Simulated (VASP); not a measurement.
Write the native input for VASP 6.6.1 that does the following.

```
Task                            : G0W0 quasiparticle levels
Functional                      : PBE
Potentials or basis             : VASP PAW PBE potentials, release 64 (Be_GW, Te_GW)
Cutoff                          : 500 eV
k mesh                          : 8 × 8 × 8
Occupations                     : gaussian, width 0.01 eV
Spin                            : no spin polarisation
Dipole correction               : no
GW scheme                       : G0W0
GW iterations                   : 1
Cutoff of the response function : 150
Frequency points                : 48
Empty bands                     : 60
Further INCAR settings          : ALGO = EVGW0; EDIFF = 1e-08; NBANDS = 64
```

The system is BeTe.

```xyz
2
Lattice="0.0000 2.8286 2.8286 2.8286 0.0000 2.8286 2.8286 2.8286 0.0000" Properties=species:S:1:pos:R:3 pbc="T T T"
Be    0.0000    0.0000    0.0000
Te    1.4143    1.4143    1.4143
```

The input as run:

POSCAR

```
BeTe
1.0
    0.0000000000      2.8286236222      2.8286236222
    2.8286236222      0.0000000000      2.8286236222
    2.8286236222      2.8286236222      0.0000000000
Be Te
1 1
Direct
    0.0000000000      0.0000000000      0.0000000000
    0.2500000000      0.2500000000      0.2500000000
```

INCAR.step1

```
SYSTEM = BeTe
  PREC = Accurate
  ENCUT = 500
  EDIFF = 1E-8
  ISMEAR = 0
  SIGMA = 0.01
  LREAL = .False.
  LASPH = .True.
  NELM = 60
  ALGO = Normal
  LWAVE = .True.
  LCHARG = .False.
  GGA = PE
```

INCAR.step2

```
SYSTEM = BeTe
  PREC = Accurate
  ENCUT = 500
  EDIFF = 1E-8
  ISMEAR = 0
  SIGMA = 0.01
  LREAL = .False.
  LASPH = .True.
  NELM = 1
  ALGO = Exact
  LWAVE = .True.
  LCHARG = .False.
  GGA = PE
  NBANDS = 64
  LOPTICS = .True.
  ISTART = 1
```

INCAR.step3

```
SYSTEM = BeTe
  PREC = Accurate
  ENCUT = 500
  EDIFF = 1E-8
  ISMEAR = 0
  SIGMA = 0.01
  LREAL = .False.
  LASPH = .True.
  ALGO = EVGW0
  LWAVE = .False.
  LCHARG = .False.
  GGA = PE
  NELMGW = 1
  NBANDS = 64
  ENCUTGW = 150.0
  NOMEGA = 48
  PRECFOCK = Fast
  ISTART = 1
  NBANDSGW = 12
```

KPOINTS

```
Automatic mesh
0
Gamma
  8 8 8
  0 0 0
```

Potentials or basis: VASP PAW PBE potentials, release 64 (Be_GW, Te_GW).

Run with:

```console
$ cat potpaw_PBE.64/Be_GW/POTCAR potpaw_PBE.64/Te_GW/POTCAR > POTCAR
$ cp INCAR.step1 INCAR
$ mpirun -np 1 vasp_std > vasp.out
$ cp INCAR.step2 INCAR
$ mpirun -np 1 vasp_std > vasp.out
$ cp INCAR.step3 INCAR
$ mpirun -np 1 vasp_std > vasp.out
```

Results of the run:

```
Quasiparticle gap                                   : 2.76 eV
Least direct quasiparticle gap                      : 4.63 eV
Band gap of the starting levels on the mesh         : 2.01 eV
Least direct gap of the starting levels on the mesh : 3.63 eV
```

Caveat: bands, screening cutoff and mesh are small and nothing is extrapolated, so the quasiparticle values aren't converged; spin-orbit coupling is left out, which moves the levels of the heavy elements.

It took 17 min on 1 thread of AMD EPYC 9R45 96-Core Processor (Zen 5), on a shared host, peak memory 1.1 GiB.
